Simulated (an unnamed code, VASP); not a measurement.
Two plane-wave programs on PIr2

Contents of INCAR:

```
  ALGO = Normal
  EDIFF = 1E-6
  EDIFFG = -0.001
  ENCUT = 600
  IBRION = 2
  ISIF = 3
  ISMEAR = -1
  LASPH = True
  LCHARG = False
  LREAL = False
  LWAVE = False
  NELM = 100
  NSW = 80
  PREC = Accurate
  SIGMA = 0.15
```

KPOINTS

```
k-points
0
Gamma
  14 14 14
```

File POSCAR:

```
PIr2
1.0
    0.0000000000      2.7526803480      2.7526803480
    2.7526803480      0.0000000000      2.7526803480
    2.7526803480      2.7526803480      0.0000000000
P Ir
1 2
Direct
    0.0000000000      0.0000000000      0.0000000000
    0.2500000000      0.2500000000      0.2500000000
    0.7500000000      0.7500000000      0.7500000000
```

Input for the unnamed code:

```yaml
crystal:
  lattice:
    - [0.0, 2.752680348, 2.752680348]
    - [2.752680348, 0.0, 2.752680348]
    - [2.752680348, 2.752680348, 0.0]
  atoms:
    - { symbol: P, position: [0.0, 0.0, 0.0] }
    - { symbol: Ir, position: [0.25, 0.25, 0.25] }
    - { symbol: Ir, position: [0.75, 0.75, 0.75] }
basis:
  ecutwfc: 420
kpoints:
  mp_grid: { grid: [14, 14, 14] }
hamiltonian:
  xc: lda
scf:
  occupations: { method: fermi_dirac, width: 0.15 }
output:
  forces: true
  stress: true
  eigenvalues: true
relax:
  adjacent_minimum: "off"
  f_tol: 0.001
  max_steps: 60
  cell: { stress_tol: 0.01 }
```

Alike in both runs: task relaxation of cell and atoms; functional LDA; k mesh 14 × 14 × 14; occupations fermi-dirac, width 0.15 eV; no spin polarisation.

|  | VASP | unnamed code |
| --- | --- | --- |
| version | VASP 6.6.1 | unnamed code |
| potentials or method | VASP PAW LDA potentials, release 64 (P, Ir) | scalar-relativistic, plane waves, PAW |
| plane-wave cutoff (eV) | 600 | 420 |
| valence electrons in the cell | 23 | 39 |

|  | VASP | unnamed code | unnamed code less VASP |
| --- | --- | --- | --- |
| gap on the k mesh at the Fermi level, each at its own relaxed structure (eV) | none | none | - |
| relaxed volume (Å³/atom) | 14.01 | 13.91 | -0.093 |
| relaxed length of the cell vector where the two differ most in proportion (Å) | 3.902 | 3.894 | -0.0086 |

LDA's correlation is that of Perdew and Zunger in VASP and of Perdew and Wang (1992) in the unnamed code. A gap of «none» marks a metal or a gap that the smearing closes. VASP's potentials hold 23 valence electrons a cell and the unnamed code's 39, so a difference there can come from the potentials and not from the codes.

Spin-orbit coupling is off throughout.

Time and hardware:

- unnamed code: 38 s of wall time on 1 thread of an Arm Neoverse N1, started by `dft run input.yaml --threads 1 --pin off --max-ram 3072MiB --backend cpu --events-out ev --progress --plain --runs-dir out`.

Each run was timed once on a host shared with other jobs, which can slow it. The unnamed code's time covers its whole relaxation, of 4 steps. The unnamed code was a development build.
